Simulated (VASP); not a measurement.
# NbW2 (I4/mmm) in VASP: further runs, part 2 of 2

VASP 6.6.1.

## Step 4: Single point, PBE

This run uses another cell than the first one, of 15.40 Å³/atom.

Contents of INCAR:

```
SYSTEM = NbW2
ALGO = Normal ; EDIFF = 1E-6
ENCUT = 500 ; GGA = PE
GGA_COMPAT = .FALSE. ; ISIF = 2
ISMEAR = 0 ; LASPH = .TRUE.
LCHARG = .FALSE. ; LREAL = .FALSE.
LWAVE = .FALSE. ; NBANDS = 28
NELM = 120 ; PREC = Accurate
SIGMA = 0.1
```

Contents of KPOINTS:

```
k-points
0
G
  8 8 8
  0 0 0
```

Contents of POSCAR:

```
NbW2
1.0
   -1.6759547065      1.6759547065      4.1113263894
    1.6759547065     -1.6759547065      4.1113263894
    1.6759547065      1.6759547065     -4.1113263894
Nb W
1 2
Direct
    0.0000000000      0.0000000000      0.0000000000
    0.6650000000      0.6650000000      0.0000000000
    0.3350000000      0.3350000000      0.0000000000
```

Potentials or basis: VASP PAW PBE potentials, release 64 (Nb_sv, W_sv).

Launch:

```
$ cat potpaw_PBE.64/Nb_sv/POTCAR potpaw_PBE.64/W_sv/POTCAR > POTCAR
$ mpirun -np 1 vasp_std > vasp.out
```

OUTCAR:

```text
SYSTEM = NbW2
   EDIFF = 1E-6
   ENCUT = 500
   GGA = PE
   ISIF = 2
   ISMEAR = 0
   LASPH = .TRUE.
   LREAL = .FALSE.
   NELM = 120
   PREC = Accurate

 ion  position               nearest neighbor table
   1  0.000  0.000  0.000-   2 2.73   2 2.73   2 2.73   3 2.73   2 2.73   3 2.73   3 2.73   3 2.73
                             2 2.75   3 2.75
   2  0.665  0.665  0.000-   3 2.71   1 2.73   1 2.73   1 2.73   1 2.73   3 2.75   3 2.75   3 2.75
                             3 2.75   1 2.75
   3  0.335  0.335  0.000-   2 2.71   1 2.73   1 2.73   1 2.73   1 2.73   2 2.75   2 2.75   2 2.75
                             2 2.75   1 2.75

  LATTYP: Found a body centered tetragonal cell.
 ALAT       =     3.3519094130
 C/A-ratio  =     2.4531250000

  Lattice vectors:

 A1 = (  -1.6759547065,   1.6759547065,   4.1113263894)
 A2 = (   1.6759547065,  -1.6759547065,   4.1113263894)
 A3 = (   1.6759547065,   1.6759547065,  -4.1113263894)

Analysis of symmetry for initial positions (statically):
=====================================================================
 Subroutine PRICEL returns:
 Original cell was already a primitive cell.

 Routine SETGRP: Setting up the symmetry group for a
 body centered tetragonal supercell.

 Subroutine GETGRP returns: Found 16 space group operations
 (whereof 16 operations were pure point group operations)
 out of a pool of 16 trial point group operations.

The static configuration has the point symmetry D_4h.

Analysis of symmetry for dynamics (positions and initial velocities):
=====================================================================
 Subroutine PRICEL returns:
 Original cell was already a primitive cell.

 Routine SETGRP: Setting up the symmetry group for a
 body centered tetragonal supercell.

 Subroutine GETGRP returns: Found 16 space group operations
 (whereof 16 operations were pure point group operations)
 out of a pool of 16 trial point group operations.

The dynamic configuration has the point symmetry D_4h.

 Subroutine INISYM returns: Found 16 space group operations
 (whereof 16 operations are pure point group operations),
 and found     1 'primitive' translations

----------------------------------------------------------------------------------------

                                     Primitive cell

  volume of cell :      46.1920

  direct lattice vectors                    reciprocal lattice vectors
    -1.675954707  1.675954707  4.111326389     0.000000000  0.298337418  0.121615253
     1.675954707 -1.675954707  4.111326389     0.298337418  0.000000000  0.121615253
     1.675954707  1.675954707 -4.111326389     0.298337418  0.298337418  0.000000000

  length of vectors
     4.745593012  4.745593012  4.745593012     0.322173067  0.322173067  0.421912823

  position of ions in fractional coordinates (direct lattice)
     0.000000000  0.000000000  0.000000000
     0.665000000  0.665000000  0.000000000
     0.335000000  0.335000000  0.000000000

  ion indices of the primitive-cell ions
   primitive index   ion index
                 1           1
                 2           2
                 3           3

----------------------------------------------------------------------------------------

 KPOINTS: k-points

Automatic generation of k-mesh.
 Grid dimensions read from file:
 generate k-points for:    8    8    8

 Generating k-lattice:

  Cartesian coordinates                     Fractional coordinates (reciprocal lattice)
     0.000000000  0.037292177  0.015201907     0.125000000  0.000000000  0.000000000
     0.037292177  0.000000000  0.015201907     0.000000000  0.125000000  0.000000000
     0.037292177  0.037292177  0.000000000     0.000000000  0.000000000  0.125000000

  Length of vectors
     0.040271633  0.040271633  0.052739103

  Shift w.r.t. Gamma in fractional coordinates (k-lattice)
     0.000000000  0.000000000  0.000000000

 Subroutine IBZKPT returns following result:
 ===========================================

 Found     59 irreducible k-points:

 Following reciprocal coordinates:
            Coordinates               Weight
  0.000000  0.000000  0.000000      1.000000
  0.125000  0.000000  0.000000      8.000000
  0.250000  0.000000  0.000000      8.000000
  0.375000  0.000000  0.000000      8.000000
  0.500000  0.000000  0.000000      4.000000
  0.125000  0.125000  0.000000      8.000000
[... 16 lines left out ...]
  0.250000  0.125000  0.125000     16.000000
  0.375000  0.125000  0.125000      8.000000
 [... further k-points ...]
   k-points           NKPTS =     59   k-points in BZ     NKDIM =     59   number of bands    NBANDS=     28
   number of dos      NEDOS =    301   number of ions     NIONS =      3
   total plane-waves  NPLWV =  46656
   dimension x,y,z NGX =    36 NGY =   36 NGZ =   36
   dimension x,y,z NGXF=    72 NGYF=   72 NGZF=   72
   ions per type =               1   2
   NGX,Y,Z   is equivalent  to a cutoff of  12.61, 12.61, 12.61 a.u.
   NGXF,Y,Z  is equivalent  to a cutoff of  25.22, 25.22, 25.22 a.u.
 SYSTEM =  NbW2
   PREC   = accura    normal or accurate (medium, high low for compatibility)
   ISTART =      0    job   : 0-new  1-cont  2-samecut
   ICHARG =      2    charge: 1-file 2-atom 10-const
   ISPIN  =      1    spin polarized calculation?
   LNONCOLLINEAR =      F non collinear calculations
   LSORBIT =      F    spin-orbit coupling
   LASPH  =      T    aspherical Exc in radial PAW
   ENCUT  =  500.0 eV  36.75 Ry    6.06 a.u.   8.65  8.65  8.65*2*pi/ulx,y,z
   NELM   =    120;   NELMIN=  2; NELMDL= -5     # of ELM steps
   EDIFF  = 0.1E-05   stopping-criterion for ELM
   LREAL  =      F    real-space projection
   EDIFFG = 0.1E-04   stopping-criterion for IOM
   NSW    =      0    number of steps for IOM
   IBRION =     -1    ionic relax: 0-MD 1-quasi-New 2-CG
   NFREE  =      0    steps in history (QN), initial steepest desc. (CG)
   ISIF   =      2    stress and relaxation
   ISYM   =      2    0-nonsym 1-usesym 2-fastsym
   POTIM  = 0.5000    time-step for ionic-motion
   TEBEG  =    0.0;   TEEND  =   0.0 temperature during run
   PSTRESS=    0.0 pullay stress
   NELECT =      41.0000    total number of electrons
   NUPDOWN=      -1.0000    fix difference up-down
   EMIN   =  10.00;   EMAX   =-10.00  energy-range for DOS
   EFERMI =   0.00;   METHOD = LEGACY
   ISMEAR =     0;   SIGMA  =   0.10  broadening in eV -4-tet -1-fermi 0-gaus
   EFERMI_NEDOS =   21; number of points for ismear=-14 and -15
   IALGO  =     38    algorithm
   IMIX   =      4    mixing-type and parameters
     AMIX     =   0.40;   BMIX     =  1.00
     AMIX_MAG =   1.60;   BMIX_MAG =  1.00
  volume/ion in A,a.u.               =      15.40       103.91
  Fermi-wavevector in a.u.,A,eV,Ry     =   1.573309  2.973122 33.678505  2.475300
  Thomas-Fermi vector in A             =   2.674612
   LORBIT       =      0    0 simple, 1 ext, 2 COOP (PROOUT), +10 PAW based schemes
   GGA     = PE    functional components
   LHFCALC =     F    Hartree Fock is set to
   AEXX    =    0.0000 exact exchange contribution
   IVDW    =     0    specifies the selected vdW correction
   LEPSILON=     F    determine dielectric tensor
   LRPA    =     F    only Hartree local field effects (RPA)
 non-spin polarized calculation
 Gauss-broadening in eV      SIGMA  =   0.10
  energy-cutoff  :      500.00
  volume of cell :       46.19
 maximum number of plane-waves:      1203
   NGX = 17   NGY = 17   NGZ = 17

 number of electron      41.0000000 magnetization

 Free energy of the ion-electron system (eV)
  ---------------------------------------------------
  ext. energy  EPLUGINS =         0.00000000
  ---------------------------------------------------
  free energy    TOTEN  =       -34.81868610 eV

  energy without entropy =      -34.81184904  energy(sigma->0) =      -34.81526757

 E-fermi :  12.3919     XC(G=0): -13.6348

 val. band max:       12.3894917302   @ k =  -0.2500  -0.2500   0.2500
 cond. band min:      12.3994274214   @ k =   0.0000   0.0000   0.0000
 fundamental gap:      0.0099356912
 Fermi energy:        12.3918900740

 k-point     1 :       0.0000    0.0000    0.0000
  band No.  band energies     occupation
      1     -61.3301      2.00000
      2     -61.1820      2.00000
      3     -41.9848      2.00000
      4     -25.9200      2.00000
      5     -25.7469      2.00000
      6     -25.7469      2.00000
[... 20 lines left out ...]
     27      16.2842      0.00000
     28      16.7686      0.00000
[... 683 lines left out ...]
 k-point    24 :       0.3750    0.1250    0.1250
  band No.  band energies     occupation
      1     -61.2670      2.00000
      2     -61.2330      2.00000
      3     -41.9638      2.00000
      4     -25.9893      2.00000
      5     -25.9125      2.00000
      6     -25.7240      2.00000
[... 20 lines left out ...]
     27      17.6533      0.00000
     28      19.1501      0.00000

 [... further k-points ...]
[... 5 lines left out ...]
  --------------------------------------------------------------------------------------
  -------------------------------------------------------------------------------------
  Total        4.3550607      4.3550607     17.9250140      0.0000000     -0.0000000      0.0000000
  in kB      151.0561071    151.0561071    621.7325212      0.0000000     -0.0000000      0.0000000
  external PRESSURE =     307.9482451 kB  Pullay stress =       0.0000000 kB

 VOLUME and BASIS-vectors are now :
 -----------------------------------------------------------------------------
  energy-cutoff  :      500.00
  volume of cell :       46.19
      direct lattice vectors                 reciprocal lattice vectors
    -1.675954707  1.675954707  4.111326389     0.000000000  0.298337418  0.121615253
     1.675954707 -1.675954707  4.111326389     0.298337418  0.000000000  0.121615253
     1.675954707  1.675954707 -4.111326389     0.298337418  0.298337418  0.000000000

 POSITION                                       TOTAL-FORCE (eV/Angst)
 -----------------------------------------------------------------------------------
      0.00000      0.00000      0.00000        -0.000000     -0.000000      0.000000
      0.00000      0.00000      5.46806        -0.000000     -0.000000      0.673602
      0.00000      0.00000      2.75459         0.000000      0.000000     -0.673602
 -----------------------------------------------------------------------------------
    total drift:                               -0.000000     -0.000000      0.000000

  FREE ENERGIE OF THE ION-ELECTRON SYSTEM (eV)
  ---------------------------------------------------
  free  energy   TOTEN  =       -34.8186860982 eV

  energy  without entropy=      -34.8118490357  energy(sigma->0) =      -34.81526757
```

OSZICAR:

```text
N       E                     dE             d eps       ncg     rms          rms(c)
DAV:   1     0.506094047068E+03    0.50609E+03   -0.23110E+04  3320   0.163E+03
DAV:   2    -0.894743030712E+01   -0.51504E+03   -0.50447E+03  3532   0.577E+02
DAV:   3    -0.346325750908E+02   -0.25685E+02   -0.24322E+02  4368   0.120E+02
DAV:   4    -0.362037791515E+02   -0.15712E+01   -0.15571E+01  5624   0.252E+01
DAV:   5    -0.362322292575E+02   -0.28450E-01   -0.28402E-01  4224   0.282E+00    0.317E+01
DAV:   6    -0.350818764711E+02    0.11504E+01   -0.17707E+00  3804   0.112E+01    0.131E+01
DAV:   7    -0.348454320741E+02    0.23644E+00   -0.13523E+00  5772   0.901E+00    0.194E+00
DAV:   8    -0.348188520068E+02    0.26580E-01   -0.13065E-01  4628   0.230E+00    0.114E+00
DAV:   9    -0.348192823254E+02   -0.43032E-03   -0.30366E-02  3680   0.155E+00    0.196E-01
DAV:  10    -0.348187167583E+02    0.56557E-03   -0.20031E-03  4852   0.393E-01    0.637E-02
DAV:  11    -0.348186879854E+02    0.28773E-04   -0.32228E-04  5520   0.157E-01    0.387E-02
DAV:  12    -0.348186893812E+02   -0.13958E-05   -0.21615E-05  4128   0.345E-02    0.106E-02
DAV:  13    -0.348186863942E+02    0.29870E-05   -0.31013E-06  3068   0.179E-02    0.309E-03
DAV:  14    -0.348186860982E+02    0.29592E-06   -0.33365E-07  1960   0.509E-03
   1 F= -.34818686E+02 E0= -.34815268E+02  d E =-.683706E-02
```

stdout:

```text
POSCAR found type information on POSCAR NbW
 POSCAR found :  2 types and       3 ions
 scaLAPACK will be used
 LDA part: xc-table for (Slater+PW92), standard interpolation
 POSCAR, INCAR and KPOINTS ok, starting setup
 FFT: planning ... GRIDC
 FFT: planning ... GRID_SOFT
 FFT: planning ... GRID
 WAVECAR not read
 entering main loop
```

Wall time 1.8 min (1 thread of Intel Xeon 8481C, shared host); peak memory 0.24 GiB.

Results:

* Free energy: -34.8187 eV
* Pressure: 30.8 GPa
* Largest force: 0.674 eV/Å
* Band gap on the k mesh: zero (an odd number of electrons rules out a gap without spin polarisation)

Forces on the atoms (eV/Å):
```
Nb   0.000  0.000  0.000
W    0.000  0.000  0.674
W    0.000  0.000 -0.674
```

Caveat: the stress differs along the axes, from 15 to 62 GPa; spin-orbit coupling is left out, which moves the levels of the heavy elements.

## Step 5: The runs side by side

```tsv
task	cell	cutoff (eV)	gap on the mesh (eV)	pressure (GPa)	largest force (eV/Å)
single point	a = 5.348 Å, angles 145.0, 145.0, 50.4°, 3 atoms, atomic positions A	520	none	0.1	0.01
relaxation of cell and atoms	relaxed from a = 4.746 Å, angles 138.6, 138.6, 59.9°, 3 atoms, atomic positions B	600	none	0.1	-
single point	a = 4.746 Å, angles 138.6, 138.6, 59.9°, 3 atoms, atomic positions B	500	none	30.8	0.67
```

Alike in all rows: level PBE; potentials or basis VASP PAW PBE potentials, release 64 (Nb_sv, W_sv); no spin polarisation; k mesh 8 × 8 × 8; smearing gaussian 0.1 eV.

Caveats: spin-orbit coupling is left out, which moves the levels of the heavy elements; the stress differs along the axes, from 15 to 62 GPa (at least some runs).

Absolute energies hang on the potentials; compare differences alone.
